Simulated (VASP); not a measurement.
Sr, 1 atom in the cell. Symmetry: Fm-3m, No. 225, cubic system. The conventional cell has a = 6.132 Å, b = 6.132 Å, c = 6.132 Å, α = 90.00°, β = 90.00°, γ = 90.00°. Within 5.7 Å of Sr (site symmetry m-3m) lie 12 Sr at 4.34 Å. 

- Program: VASP 6.6.1
- Task: single point
- Functional: revPBE
- Potentials or basis: VASP PAW PBE potentials, release 64 (Sr_sv)
- Cutoff: 500 eV
- k mesh: 9 × 9 × 9
- Occupations: fermi-dirac, width 0.1 eV
- Spin: non-collinear spin, zero start, spin-orbit coupling
- Starting moments: [[0.0, 0.0, 0.0]] μB
- Dipole correction: no
- Further INCAR settings: ALGO = Normal; EDIFF = 1e-06; NBANDS = 21

Potentials or basis: VASP PAW PBE potentials, release 64 (Sr_sv).

Command:

```console
$ cat potpaw_PBE.64/Sr_sv/POTCAR > POTCAR
$ mpirun -np 1 vasp_ncl > vasp.out
```

Hardware: 1 thread of Intel(R) Xeon(R) Processor (Emerald Rapids), on a shared host.

How long does it take, and how much memory?

Wall time 62 s on 1 thread of Intel(R) Xeon(R) Processor (Emerald Rapids) (shared host), peak memory 0.32 GiB. Counts: scf iterations 12, k points 35.
